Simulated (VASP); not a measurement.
Set up this calculation in VASP 6.6.1, as the native input.

* Task: single point
* Functional: r2SCAN
* Potentials or basis: VASP PAW PBE potentials, release 64 (Lu)
* Cutoff: 520 eV
* k mesh: 13 × 13 × 13
* Occupations: fermi-dirac, width 0.1 eV
* Spin: no spin polarisation
* Dipole correction: no
* Further INCAR settings: ALGO = Normal; EDIFF = 1e-06; NBANDS = 18

The system is Lu.

```
CELL_PARAMETERS angstrom
-1.89549 1.89549 1.89549
1.89549 -1.89549 1.89549
1.89549 1.89549 -1.89549
ATOMIC_POSITIONS crystal
Lu 0.00000 0.00000 0.00000
```

This isn't the form of Lu at room conditions, which is hcp.

One way to write it, as run:

POSCAR

```
Lu
1.0
   -1.8954853815      1.8954853815      1.8954853815
    1.8954853815     -1.8954853815      1.8954853815
    1.8954853815      1.8954853815     -1.8954853815
Lu
1
Direct
    0.0000000000      0.0000000000      0.0000000000
```

INCAR.step1

```
ALGO = Normal
EDIFF = 1E-4
ENCUT = 520
GGA = PE
ISMEAR = -1
LASPH = T
LCHARG = F
LREAL = F
LWAVE = T
NBANDS = 18
NELM = 100
PREC = Accurate
SIGMA = 0.1
```

INCAR.step2

```
ALGO = Normal
EDIFF = 1E-6
ENCUT = 520
ISIF = 2
ISMEAR = -1
ISTART = 1
LASPH = T
LCHARG = F
LMIXTAU = T
LREAL = F
LWAVE = F
METAGGA = R2SCAN
NBANDS = 18
NELM = 100
PREC = Accurate
SIGMA = 0.1
```

KPOINTS

```
k-points
0
Gamma
  13 13 13
```

Potentials or basis: VASP PAW PBE potentials, release 64 (Lu).

Command:

```bash
$ cat potpaw_PBE.64/Lu/POTCAR > POTCAR
$ cp INCAR.step1 INCAR
$ mpirun -np 1 vasp_std > vasp.out
$ cp INCAR.step2 INCAR
$ mpirun -np 1 vasp_std > vasp.out
```

Results of the run:

| Quantity | Value |
| --- | --- |
| Pressure | 4.4 GPa |
| Band gap on the k mesh | zero (an odd number of electrons rules out a gap without spin polarisation) |

Caveat: the cell stands under pressure; the PAW data sets were made with another functional, which shifts forces and pressure a little; spin-orbit coupling is left out, which moves the levels of the heavy elements.

Run time: 2.2 min on 1 thread of Intel Xeon 8259CL (shared host), peak memory 0.18 GiB.
